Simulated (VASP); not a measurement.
Set up this calculation in VASP 6.6.1, as the native input.

* Task: single point
* Functional: PBE
* Potentials or basis: VASP PAW PBE potentials, release 64 (Gd)
* Cutoff: 690 eV
* k mesh: 14 × 14 × 14
* Occupations: gaussian, width 0.05 eV
* Spin: no spin polarisation
* Dipole correction: no
* Second try: not_converged
* Further INCAR settings: ALGO = All; EDIFF = 1e-06; NBANDS = 15

The structure of Gd lies in POSCAR:

```
Gd
1.0
   -2.0232459258      2.0232459258      2.0232459258
    2.0232459258     -2.0232459258      2.0232459258
    2.0232459258      2.0232459258     -2.0232459258
Gd
1
Direct
    0.0000000000      0.0000000000      0.0000000000
```

This isn't the form of Gd at room conditions, which is hcp.

The input as run:

INCAR

```
SYSTEM = Gd
PREC = Accurate ; ENCUT = 690
EDIFF = 1E-6 ; ISMEAR = 0
SIGMA = 0.05 ; LREAL = .False.
LASPH = .True. ; NELM = 300
ALGO = All ; ISIF = 2
LWAVE = .False. ; LCHARG = .True.
GGA = PE ; LVHAR = .True.
NBANDS = 15 ; GGA_COMPAT = .False.
LMAXMIX = 6 ; ISEARCH = 1
KPAR = 4
```

KPOINTS

```
regular mesh
0
Gamma
  14 14 14
  0 0 0
```

Potentials or basis: VASP PAW PBE potentials, release 64 (Gd).

Launch:

```console
$ cat potpaw_PBE.64/Gd/POTCAR > POTCAR
$ mpirun -np 4 vasp_std > vasp.out
```

It gave:

The pressure is -3.0 GPa and the band gap on the k mesh is zero (bands 9 and 10 overlap by 0.21 eV).

Caveat: spin-orbit coupling is left out, which moves the levels of the heavy elements; the run has no spin polarisation; semilocal functionals describe open f shells poorly, which spoils levels, moments and volumes.

Run time: 120 s on 4 MPI ranks on Intel(R) Xeon(R) Platinum 8375C CPU @ 2.90GHz (Ice Lake), on a shared host, peak memory 0.3 GiB a rank.
